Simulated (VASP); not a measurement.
# BaF2 (P-3m1) in VASP: single point with PBE

Aim: the single point of BaF2 with PBE.

Program: VASP 6.6.1. These are calculated values, not measurements. Logs are shortened: lines on timing, memory, paths and dates and some standing lists are left out, and cuts for length are marked.

### Step 1. The cell of the first run

It takes space group P-3m1 (No. 164, trigonal). Conventional cell: a = 4.203 Å, b = 4.203 Å, c = 5.454 Å, α = 90.00°, β = 90.00°, γ = 120.00°. Within 3.5 Å of Ba (site symmetry -3m) lie 6 F at 2.62 Å. F (site symmetry 3m) has 3 Ba at 2.62 Å and 3 F at 3.12 Å within 3.5 Å.

### Step 2. Single point, PBE, non-collinear spin, zero start, spin-orbit coupling

Input file INCAR:

```
ALGO = Normal
EDIFF = 1E-6
ENCUT = 600
GGA = PE
GGA_COMPAT = False
ISIF = 2
ISMEAR = 0
LASPH = True
LCHARG = False
LNONCOLLINEAR = True
LORBIT = 11
LORBMOM = True
LREAL = False
LSORBIT = True
LWAVE = False
MAGMOM = 0 0 0 0 0 0 0 0 0
NBANDS = 37
NELM = 200
PREC = Accurate
SIGMA = 0.05
```

Input file KPOINTS:

```
k-points
0
Gamma
  10 10 6
```

Input file POSCAR:

```
BaF2
1.0
    4.2034875388      0.0000000000      0.0000000000
   -2.1017437694      3.6403269931      0.0000000000
    0.0000000000      0.0000000000      5.4535822274
Ba F
1 2
Direct
    0.0000000000      0.0000000000      0.0000000000
    0.3333333333      0.6666666667      0.1799007586
    0.6666666667      0.3333333333      0.8200992414
```

Potentials or basis: VASP PAW PBE potentials, release 64 (Ba_sv, F).

Command:

```sh
> cat potpaw_PBE.64/Ba_sv/POTCAR potpaw_PBE.64/F/POTCAR > POTCAR
> mpirun -np 1 vasp_ncl > vasp.out
```

OUTCAR:

```text
EDIFF = 1E-6
   ENCUT = 600
   GGA = PE
   ISIF = 2
   ISMEAR = 0
   LASPH = True
   LNONCOLLINEAR = True
   LORBIT = 11
   LREAL = False
   LSORBIT = True
   NELM = 200
   PREC = Accurate

 ion  position               nearest neighbor table
   1  0.000  0.000  0.000-   2 2.62   3 2.62   3 2.62   2 2.62   3 2.62   2 2.62
   2  0.333  0.667  0.180-   1 2.62   1 2.62   1 2.62
   3  0.667  0.333  0.820-   1 2.62   1 2.62   1 2.62

  LATTYP: Found a hexagonal cell.
 ALAT       =     4.2034875388
 C/A-ratio  =     1.2973946460

  Lattice vectors:

 A1 = (   4.2034875388,   0.0000000000,   0.0000000000)
 A2 = (  -2.1017437694,   3.6403269931,   0.0000000000)
 A3 = (   0.0000000000,   0.0000000000,   5.4535822274)

Analysis of symmetry for initial positions (statically):
=====================================================================
 Subroutine PRICEL returns:
 Original cell was already a primitive cell.

 Routine SETGRP: Setting up the symmetry group for a
 hexagonal supercell.

 Subroutine GETGRP returns: Found 12 space group operations
 (whereof 12 operations were pure point group operations)
 out of a pool of 24 trial point group operations.

The static configuration has the point symmetry D_3d.

Analysis of symmetry for dynamics (positions and initial velocities):
=====================================================================
 Subroutine PRICEL returns:
 Original cell was already a primitive cell.

 Routine SETGRP: Setting up the symmetry group for a
 hexagonal supercell.

 Subroutine GETGRP returns: Found 12 space group operations
 (whereof 12 operations were pure point group operations)
 out of a pool of 24 trial point group operations.

The dynamic configuration has the point symmetry D_3d.

Analysis of structural, dynamic, and magnetic symmetry:
=====================================================================
 Subroutine PRICEL returns:
 Original cell was already a primitive cell.

 Routine SETGRP: Setting up the symmetry group for a
 hexagonal supercell.

 Subroutine GETGRP returns: Found 12 space group operations
 (whereof 12 operations were pure point group operations)
 out of a pool of 24 trial point group operations.

The overall configuration has the point symmetry D_3d.

 Subroutine INISYM returns: Found 12 space group operations
 (whereof 12 operations are pure point group operations),
 and found     1 'primitive' translations

----------------------------------------------------------------------------------------

                                     Primitive cell

  volume of cell :      83.4511

  direct lattice vectors                    reciprocal lattice vectors
     4.203487539  0.000000000  0.000000000     0.237897696  0.137350299  0.000000000
    -2.101743769  3.640326993  0.000000000     0.000000000  0.274700597  0.000000000
     0.000000000  0.000000000  5.453582227     0.000000000  0.000000000  0.183365714

  length of vectors
     4.203487539  4.203487539  5.453582227     0.274700597  0.274700597  0.183365714

  position of ions in fractional coordinates (direct lattice)
     0.000000000  0.000000000  0.000000000
     0.333333333  0.666666667  0.179900759
     0.666666667  0.333333333  0.820099241

  ion indices of the primitive-cell ions
   primitive index   ion index
                 1           1
                 2           2
                 3           3

----------------------------------------------------------------------------------------

 KPOINTS: k-points

Automatic generation of k-mesh.
 Grid dimensions read from file:
 generate k-points for:   10   10    6

 Generating k-lattice:

  Cartesian coordinates                     Fractional coordinates (reciprocal lattice)
     0.023789770  0.013735030  0.000000000     0.100000000  0.000000000  0.000000000
     0.000000000  0.027470060  0.000000000     0.000000000  0.100000000  0.000000000
     0.000000000  0.000000000  0.030560952     0.000000000  0.000000000  0.166666667

[... 99 lines left out ...]

 number of electron      24.0000010 magnetization      -0.0000000     -0.0000000      0.0000000

 Free energy of the ion-electron system (eV)
  ---------------------------------------------------
  ext. energy  EPLUGINS =         0.00000000
  ---------------------------------------------------
  free energy    TOTEN  =       -16.75391719 eV

  energy without entropy =      -16.75391719  energy(sigma->0) =      -16.75391719

 E-fermi :  -3.2867     XC(G=0):  -7.0285

 val. band max:       -3.4880118572   @ k =   0.0000   0.0000   0.0000
 cond. band min:       2.1568014253   @ k =   0.0000   0.0000   0.0000
 fundamental gap:      5.6448132826
 Fermi energy:        -3.2867142079

 k-point     1 :       0.0000    0.0000    0.0000
  band No.  band energies     occupation
      1     -26.9831      1.00000
      2     -26.9831      1.00000
      3     -22.4476      1.00000
      4     -22.4476      1.00000
      5     -22.2989      1.00000
      6     -22.2989      1.00000
[... 925 lines left out ...]
     35       8.4758      0.00000
     36       8.4758      0.00000

 [... further k-points ...]

 [bands above 36 left out]

------------------------ aborting loop because EDIFF is reached ----------------------------------------

  FORCE on cell =-STRESS in cart. coord.  units (eV):
  Direction    XX          YY          ZZ          XY          YZ          ZX
  --------------------------------------------------------------------------------------
  -------------------------------------------------------------------------------------
  Total        0.5414220      0.5414220      0.1166436      0.0000000     -0.0000000     -0.0000000
  in kB       10.3947589     10.3947589      2.2394393      0.0000000     -0.0000000     -0.0000000
  external PRESSURE =       7.6763190 kB  Pullay stress =       0.0000000 kB

 VOLUME and BASIS-vectors are now :
 -----------------------------------------------------------------------------
  energy-cutoff  :      600.00
  volume of cell :       83.45
      direct lattice vectors                 reciprocal lattice vectors
     4.203487539  0.000000000  0.000000000     0.237897696  0.137350299  0.000000000
    -2.101743769  3.640326993  0.000000000     0.000000000  0.274700597  0.000000000
     0.000000000  0.000000000  5.453582227     0.000000000  0.000000000  0.183365714

 POSITION                                       TOTAL-FORCE (eV/Angst)
 -----------------------------------------------------------------------------------
      0.00000      0.00000      0.00000        -0.000000      0.000000      0.000000
     -0.00000      2.42688      0.98110        -0.000000     -0.000000      0.105260
      2.10174      1.21344      4.47248         0.000000      0.000000     -0.105260
 -----------------------------------------------------------------------------------
    total drift:                                0.000000      0.000000     -0.000000

  FREE ENERGIE OF THE ION-ELECTRON SYSTEM (eV)
  ---------------------------------------------------
  free  energy   TOTEN  =       -16.7539171933 eV

  energy  without entropy=      -16.7539171933  energy(sigma->0) =      -16.75391719

 orbital moment (x)

 # of ion     p       d       tot
 ----------------------------------------
  1         0.000   0.000   0.000
  2         0.000   0.000   0.000
  3         0.000   0.000   0.000
 ----------------------------------------
            0.000   0.000   0.000

 orbital moment (y)

 # of ion     p       d       tot
 ----------------------------------------
  1        -0.000   0.000  -0.000
  2        -0.000   0.000  -0.000
  3        -0.000   0.000  -0.000
 ----------------------------------------
           -0.000   0.000  -0.000

 orbital moment (z)

 # of ion     p       d       tot
 ----------------------------------------
  1         0.000   0.000   0.000
  2         0.000   0.000   0.000
  3         0.000   0.000   0.000
 ----------------------------------------
            0.000   0.000   0.000

 Spin-Orbit-Coupling matrix elements

 Ion:    1  E_soc:     -0.3835669
 l=   1
     0.0000000    -0.0639586    -0.0635236
    -0.0639586     0.0000000    -0.0639586
    -0.0635236    -0.0639586     0.0000000
 l=   2
     0.0000000    -0.0000258     0.0000000    -0.0000258    -0.0001147
    -0.0000258     0.0000000    -0.0000517    -0.0000213    -0.0000258
     0.0000000    -0.0000517     0.0000000    -0.0000517     0.0000000
    -0.0000258    -0.0000213    -0.0000517     0.0000000    -0.0000258
    -0.0001147    -0.0000258     0.0000000    -0.0000258     0.0000000
 l=   3
     0.0000000     0.0000000     0.0000000     0.0000000     0.0000000     0.0000000     0.0000000
     0.0000000     0.0000000     0.0000000     0.0000000     0.0000000     0.0000000     0.0000000
     0.0000000     0.0000000     0.0000000     0.0000000     0.0000000     0.0000000     0.0000000
     0.0000000     0.0000000     0.0000000     0.0000000     0.0000000     0.0000000     0.0000000
[... 29 lines left out ...]
 l=   2
     0.0000000     0.0000000     0.0000000     0.0000000     0.0000000
     0.0000000     0.0000000     0.0000000     0.0000000     0.0000000
     0.0000000     0.0000000     0.0000000     0.0000000     0.0000000
     0.0000000     0.0000000     0.0000000     0.0000000     0.0000000
     0.0000000     0.0000000     0.0000000     0.0000000     0.0000000
 l=   3
     0.0000000     0.0000000     0.0000000     0.0000000     0.0000000     0.0000000     0.0000000
     0.0000000     0.0000000     0.0000000     0.0000000     0.0000000     0.0000000     0.0000000
     0.0000000     0.0000000     0.0000000     0.0000000     0.0000000     0.0000000     0.0000000
     0.0000000     0.0000000     0.0000000     0.0000000     0.0000000     0.0000000     0.0000000
     0.0000000     0.0000000     0.0000000     0.0000000     0.0000000     0.0000000     0.0000000
     0.0000000     0.0000000     0.0000000     0.0000000     0.0000000     0.0000000     0.0000000
     0.0000000     0.0000000     0.0000000     0.0000000     0.0000000     0.0000000     0.0000000

 total charge

# of ion       s       p       d       tot
------------------------------------------
    1        1.998   5.643   0.241   7.881
    2        1.731   4.354   0.000   6.085
    3        1.731   4.354   0.000   6.085
--------------------------------------------------
tot          5.459  14.351   0.241  20.051

 magnetization (x)

# of ion       s       p       d       tot
------------------------------------------
    1        0.000   0.000   0.000   0.000
    2        0.000   0.000   0.000   0.000
    3        0.000   0.000   0.000   0.000
--------------------------------------------------
tot          0.000   0.000   0.000   0.000

 magnetization (y)

# of ion       s       p       d       tot
------------------------------------------
    1        0.000   0.000   0.000   0.000
    2       -0.000  -0.000   0.000  -0.000
    3        0.000  -0.000   0.000  -0.000
--------------------------------------------------
tot          0.000  -0.000   0.000  -0.000

 magnetization (z)

# of ion       s       p       d       tot
------------------------------------------
    1        0.000   0.000  -0.000  -0.000
    2        0.000   0.000   0.000   0.000
    3        0.000   0.000   0.000   0.000
--------------------------------------------------
tot          0.000   0.000  -0.000  -0.000
```

It took 11 min on 1 thread of Intel Xeon 8259CL, shared host; peak memory 0.69 GiB.

Results:

* Free energy: -16.7539 eV
* Pressure: 0.8 GPa
* Largest force: 0.105 eV/Å
* Net moment: 0.00 μB per cell
* Valence electrons inside the program's atomic spheres: Ba 7.88; F 6.08

Forces on the atoms (eV/Å):
```
Ba   0.000  0.000  0.000
F    0.000  0.000  0.105
F    0.000  0.000 -0.105
```

Stress tensor (GPa, compression positive):
```
1.04 0.00 0.00
0.00 1.04 0.00
0.00 0.00 0.22
```

Moments on the atoms (μB; x, y, z):
```
Ba  0.00 0.00 0.00
F   0.00 0.00 0.00
F   0.00 0.00 0.00
```
